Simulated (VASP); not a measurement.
# MgI2 (Fm-3m) in VASP: single point with PBE

Aim: the single point of MgI2 with PBE.

Everything below comes from runs of VASP 6.6.1. Logs are shortened: lines on timing, memory, paths and dates and some standing lists are left out, and cuts for length are marked.

### Step 1. The cell of the first run

Symmetry: Fm-3m, No. 225, cubic system. Conventional cell: a = 7.511 Å, b = 7.511 Å, c = 7.511 Å, α = 90.00°, β = 90.00°, γ = 90.00°. Within 4.3 Å of Mg (site symmetry m-3m) lie 8 I at 3.25 Å. I (site symmetry -43m) has 4 Mg at 3.25 Å and 6 I at 3.76 Å within 4.3 Å.

### Step 2. Single point, PBE

The input, INCAR:

```
ALGO = Normal
EDIFF = 1E-6
ENCUT = 600
GGA = PE
GGA_COMPAT = False
ISIF = 2
ISMEAR = 0
LASPH = True
LCHARG = False
LREAL = False
LWAVE = False
NBANDS = 15
NELM = 120
PREC = Accurate
SIGMA = 0.01
```

The input, KPOINTS:

```
k-points
0
Gamma
  4 4 4
```

The input, POSCAR:

```
MgI2
1.0
    0.0000000000      3.7557205885      3.7557205885
    3.7557205885      0.0000000000      3.7557205885
    3.7557205885      3.7557205885      0.0000000000
Mg I
1 2
Direct
    0.0000000000      0.0000000000      0.0000000000
    0.2500000000      0.2500000000      0.2500000000
    0.7500000000      0.7500000000      0.7500000000
```

Potentials or basis: VASP PAW PBE potentials, release 64 (Mg, I).

On the command line:

```
$ cat potpaw_PBE.64/Mg/POTCAR potpaw_PBE.64/I/POTCAR > POTCAR
$ mpirun -np 1 vasp_std > vasp.out
```

OUTCAR:

```text
EDIFF = 1E-6
   ENCUT = 600
   GGA = PE
   ISIF = 2
   ISMEAR = 0
   LASPH = True
   LREAL = False
   NELM = 120
   PREC = Accurate

 ion  position               nearest neighbor table
   1  0.000  0.000  0.000-   3 3.25   3 3.25   3 3.25   2 3.25   2 3.25   2 3.25   3 3.25   2 3.25

   2  0.250  0.250  0.250-   1 3.25   1 3.25   1 3.25   1 3.25
   3  0.750  0.750  0.750-   1 3.25   1 3.25   1 3.25   1 3.25

  LATTYP: Found a face centered cubic cell.
 ALAT       =     7.5114411770

  Lattice vectors:

 A1 = (   0.0000000000,   3.7557205885,   3.7557205885)
 A2 = (   3.7557205885,   0.0000000000,   3.7557205885)
 A3 = (   3.7557205885,   3.7557205885,   0.0000000000)

Analysis of symmetry for initial positions (statically):
=====================================================================
 Subroutine PRICEL returns:
 Original cell was already a primitive cell.

 Routine SETGRP: Setting up the symmetry group for a
 face centered cubic supercell.

 Subroutine GETGRP returns: Found 48 space group operations
 (whereof 48 operations were pure point group operations)
 out of a pool of 48 trial point group operations.

The static configuration has the point symmetry O_h .

Analysis of symmetry for dynamics (positions and initial velocities):
=====================================================================
 Subroutine PRICEL returns:
 Original cell was already a primitive cell.

 Routine SETGRP: Setting up the symmetry group for a
 face centered cubic supercell.

 Subroutine GETGRP returns: Found 48 space group operations
 (whereof 48 operations were pure point group operations)
 out of a pool of 48 trial point group operations.

The dynamic configuration has the point symmetry O_h .

 Subroutine INISYM returns: Found 48 space group operations
 (whereof 48 operations are pure point group operations),
 and found     1 'primitive' translations

----------------------------------------------------------------------------------------

                                     Primitive cell

  volume of cell :     105.9522

  direct lattice vectors                    reciprocal lattice vectors
     0.000000000  3.755720589  3.755720589    -0.133130244  0.133130244  0.133130244
     3.755720589  0.000000000  3.755720589     0.133130244 -0.133130244  0.133130244
     3.755720589  3.755720589  0.000000000     0.133130244  0.133130244 -0.133130244

  length of vectors
     5.311390993  5.311390993  5.311390993     0.230588347  0.230588347  0.230588347

  position of ions in fractional coordinates (direct lattice)
     0.000000000  0.000000000  0.000000000
     0.250000000  0.250000000  0.250000000
     0.750000000  0.750000000  0.750000000

  ion indices of the primitive-cell ions
   primitive index   ion index
                 1           1
                 2           2
                 3           3

----------------------------------------------------------------------------------------

 KPOINTS: k-points

Automatic generation of k-mesh.
 Grid dimensions read from file:
 generate k-points for:    4    4    4

 Generating k-lattice:

  Cartesian coordinates                     Fractional coordinates (reciprocal lattice)
    -0.033282561  0.033282561  0.033282561     0.250000000  0.000000000  0.000000000
     0.033282561 -0.033282561  0.033282561     0.000000000  0.250000000  0.000000000
     0.033282561  0.033282561 -0.033282561     0.000000000  0.000000000  0.250000000

  Length of vectors
     0.057647087  0.057647087  0.057647087

  Shift w.r.t. Gamma in fractional coordinates (k-lattice)
     0.000000000  0.000000000  0.000000000

 Subroutine IBZKPT returns following result:
 ===========================================

 Found      8 irreducible k-points:

 Following reciprocal coordinates:
            Coordinates               Weight
  0.000000  0.000000  0.000000      1.000000
  0.250000  0.000000  0.000000      8.000000
  0.500000  0.000000  0.000000      4.000000
  0.250000  0.250000  0.000000      6.000000
  0.500000  0.250000  0.000000     24.000000
 -0.250000  0.250000  0.000000     12.000000
  0.500000  0.500000  0.000000      3.000000
 -0.250000  0.500000  0.250000      6.000000
   k-points           NKPTS =      8   k-points in BZ     NKDIM =      8   number of bands    NBANDS=     15
   number of dos      NEDOS =    301   number of ions     NIONS =      3
   total plane-waves  NPLWV =  74088
   dimension x,y,z NGX =    42 NGY =   42 NGZ =   42
   dimension x,y,z NGXF=    84 NGYF=   84 NGZF=   84
   ions per type =               1   2
   NGX,Y,Z   is equivalent  to a cutoff of  13.15, 13.15, 13.15 a.u.
   NGXF,Y,Z  is equivalent  to a cutoff of  26.29, 26.29, 26.29 a.u.
 SYSTEM =  unknown system
   PREC   = accura    normal or accurate (medium, high low for compatibility)
   ISTART =      0    job   : 0-new  1-cont  2-samecut
   ICHARG =      2    charge: 1-file 2-atom 10-const
   ISPIN  =      1    spin polarized calculation?
   LNONCOLLINEAR =      F non collinear calculations
   LSORBIT =      F    spin-orbit coupling
   LASPH  =      T    aspherical Exc in radial PAW
   ENCUT  =  600.0 eV  44.10 Ry    6.64 a.u.  10.61 10.61 10.61*2*pi/ulx,y,z
   NELM   =    120;   NELMIN=  2; NELMDL= -5     # of ELM steps
   EDIFF  = 0.1E-05   stopping-criterion for ELM
   LREAL  =      F    real-space projection
[... 7 lines left out ...]
   TEBEG  =    0.0;   TEEND  =   0.0 temperature during run
   PSTRESS=    0.0 pullay stress
   NELECT =      16.0000    total number of electrons
   NUPDOWN=      -1.0000    fix difference up-down
   EMIN   =  10.00;   EMAX   =-10.00  energy-range for DOS
   EFERMI =   0.00;   METHOD = LEGACY
   ISMEAR =     0;   SIGMA  =   0.01  broadening in eV -4-tet -1-fermi 0-gaus
   EFERMI_NEDOS =   21; number of points for ismear=-14 and -15
   IALGO  =     38    algorithm
   IMIX   =      4    mixing-type and parameters
     AMIX     =   0.40;   BMIX     =  1.00
     AMIX_MAG =   1.60;   BMIX_MAG =  1.00
  volume/ion in A,a.u.               =      35.32       238.33
  Fermi-wavevector in a.u.,A,eV,Ry     =   0.871789  1.647443 10.340654  0.760017
  Thomas-Fermi vector in A             =   1.990947
   LORBIT       =      0    0 simple, 1 ext, 2 COOP (PROOUT), +10 PAW based schemes
   GGA     = PE    functional components
   LHFCALC =     F    Hartree Fock is set to
   AEXX    =    0.0000 exact exchange contribution
   IVDW    =     0    specifies the selected vdW correction
   LEPSILON=     F    determine dielectric tensor
   LRPA    =     F    only Hartree local field effects (RPA)
 non-spin polarized calculation
 Gauss-broadening in eV      SIGMA  =   0.01
  energy-cutoff  :      600.00
  volume of cell :      105.95
 maximum number of plane-waves:      3582
   NGX = 21   NGY = 21   NGZ = 21

 number of electron      16.0000000 magnetization

 Free energy of the ion-electron system (eV)
  ---------------------------------------------------
  ext. energy  EPLUGINS =         0.00000000
  ---------------------------------------------------
  free energy    TOTEN  =        -6.39768227 eV

  energy without entropy =       -6.39768227  energy(sigma->0) =       -6.39768227

 E-fermi :   3.3558     XC(G=0):  -8.1189

 val. band max:        3.2645327854   @ k =   0.5000   0.5000   0.0000
 cond. band min:       3.8427345757   @ k =   0.0000   0.0000   0.0000
 fundamental gap:      0.5782017903
 Fermi energy:         3.3558008779

 k-point     1 :       0.0000    0.0000    0.0000
  band No.  band energies     occupation
      1      -9.6723      2.00000
      2      -8.1106      2.00000
      3       0.3075      2.00000
      4       0.3075      2.00000
      5       0.3075      2.00000
      6       2.1549      2.00000
      7       2.1549      2.00000
      8       2.1549      2.00000
      9       3.8427      0.00000
     10       6.3712      0.00000
     11       6.3712      0.00000
     12       6.3712      0.00000
     13       8.4426      0.00000
     14       8.4426      0.00000
     15       9.8323      0.00000

 k-point     2 :       0.2500    0.0000    0.0000
  band No.  band energies     occupation
      1      -9.4544      2.00000
      2      -8.3496      2.00000
      3       0.1510      2.00000
      4       0.4232      2.00000
      5       0.4232      2.00000
      6       1.1216      2.00000
      7       1.6659      2.00000
      8       1.6659      2.00000
      9       5.2046      0.00000
     10       7.0357      0.00000
     11       7.0357      0.00000
     12       7.1813      0.00000
     13       9.5683      0.00000
     14       9.5683      0.00000
     15      11.0581      0.00000

 k-point     3 :       0.5000    0.0000    0.0000
  band No.  band energies     occupation
      1      -8.9194      2.00000
      2      -8.9056      2.00000
      3      -0.1323      2.00000
      4       0.7308      2.00000
      5       0.7614      2.00000
      6       0.7614      2.00000
      7       1.0078      2.00000
      8       1.0078      2.00000
      9       5.9154      0.00000
     10       8.3273      0.00000
     11       8.3273      0.00000
     12       9.2261      0.00000
     13       9.8818      0.00000
     14       9.8818      0.00000
     15      10.2991      0.00000

 k-point     4 :       0.2500    0.2500    0.0000
  band No.  band energies     occupation
      1      -9.4092      2.00000
      2      -8.3660      2.00000
      3      -0.1863      2.00000
      4      -0.1367      2.00000
      5      -0.1367      2.00000
      6       1.5533      2.00000
      7       2.4537      2.00000
      8       2.4537      2.00000
      9       4.5910      0.00000
     10       6.4061      0.00000
     11       7.8272      0.00000
     12       7.8272      0.00000
     13       9.0088      0.00000
     14      10.3441      0.00000
     15      11.5260      0.00000

 k-point     5 :       0.5000    0.2500    0.0000
  band No.  band energies     occupation
      1      -9.0619      2.00000
      2      -8.6970      2.00000
      3      -1.0521      2.00000
      4      -0.2237      2.00000
      5      -0.1210      2.00000
      6       1.8990      2.00000
      7       2.1375      2.00000
      8       2.4903      2.00000
      9       5.1059      0.00000
     10       7.8551      0.00000
     11       8.7818      0.00000
     12       8.7977      0.00000
     13       9.6569      0.00000
     14      10.3614      0.00000
     15      11.1904      0.00000

 k-point     6 :      -0.2500    0.2500    0.0000
  band No.  band energies     occupation
      1      -9.1566      2.00000
      2      -8.6313      2.00000
      3      -0.8012      2.00000
      4       0.1641      2.00000
      5       0.5452      2.00000
      6       1.0172      2.00000
      7       1.2949      2.00000
      8       2.7229      2.00000
      9       5.4299      0.00000
     10       7.4724      0.00000
     11       8.0058      0.00000
     12       8.7975      0.00000
     13       8.8493      0.00000
     14      11.2192      0.00000
     15      11.3571      0.00000

 k-point     7 :       0.5000    0.5000    0.0000
  band No.  band energies     occupation
      1      -9.1017      2.00000
      2      -8.5911      2.00000
      3      -1.5755      2.00000
      4      -0.4835      2.00000
      5      -0.4835      2.00000
      6       2.7658      2.00000
      7       2.7658      2.00000
      8       3.2645      2.00000
      9       4.3201      0.00000
     10       7.3476      0.00000
     11       9.6774      0.00000
     12       9.6774      0.00000
     13       9.7437      0.00000
     14      10.1132      0.00000
     15      10.4890      0.00000

 k-point     8 :      -0.2500    0.5000    0.2500
  band No.  band energies     occupation
      1      -8.8638      2.00000
      2      -8.8638      2.00000
      3      -1.3859      2.00000
      4      -0.8009      2.00000
      5       0.8317      2.00000
      6       0.8317      2.00000
      7       2.9337      2.00000
      8       3.0696      2.00000
      9       5.1561      0.00000
     10       7.4169      0.00000
     11       8.6677      0.00000
     12       8.6677      0.00000
     13      10.8565      0.00000
     14      11.1071      0.00000
     15      11.1071      0.00000

------------------------ aborting loop because EDIFF is reached ----------------------------------------

  FORCE on cell =-STRESS in cart. coord.  units (eV):
  Direction    XX          YY          ZZ          XY          YZ          ZX
  --------------------------------------------------------------------------------------
  -------------------------------------------------------------------------------------
  Total        0.1087850      0.1087850      0.1087850     -0.0000000      0.0000000     -0.0000000
  in kB        1.6450141      1.6450141      1.6450141     -0.0000000      0.0000000     -0.0000000
  external PRESSURE =       1.6450141 kB  Pullay stress =       0.0000000 kB

 VOLUME and BASIS-vectors are now :
 -----------------------------------------------------------------------------
  energy-cutoff  :      600.00
  volume of cell :      105.95
      direct lattice vectors                 reciprocal lattice vectors
     0.000000000  3.755720589  3.755720589    -0.133130244  0.133130244  0.133130244
     3.755720589  0.000000000  3.755720589     0.133130244 -0.133130244  0.133130244
     3.755720589  3.755720589  0.000000000     0.133130244  0.133130244 -0.133130244

 POSITION                                       TOTAL-FORCE (eV/Angst)
 -----------------------------------------------------------------------------------
      0.00000      0.00000      0.00000         0.000000      0.000000      0.000000
      1.87786      1.87786      1.87786        -0.000000     -0.000000     -0.000000
      5.63358      5.63358      5.63358         0.000000      0.000000      0.000000
 -----------------------------------------------------------------------------------
    total drift:                               -0.000000     -0.000000     -0.000000

  FREE ENERGIE OF THE ION-ELECTRON SYSTEM (eV)
  ---------------------------------------------------
  free  energy   TOTEN  =        -6.3976822669 eV

  energy  without entropy=       -6.3976822669  energy(sigma->0) =       -6.39768227
```

Run time: 29 s. Hardware: 1 thread of Intel Xeon (Emerald Rapids), shared host; peak memory 0.25 GiB.

Results:

| Property | Result |
| --- | --- |
| Free energy | -6.3977 eV |
| Pressure | 0.2 GPa |
| Band gap on the k mesh | 0.58 eV (least direct gap 1.06 eV) |

Caveat: the structure was generated, so it needn't be the stable form of MgI2; semilocal functionals underestimate gaps, and a narrow one can read as zero; spin-orbit coupling is left out, which moves the levels of the heavy elements.
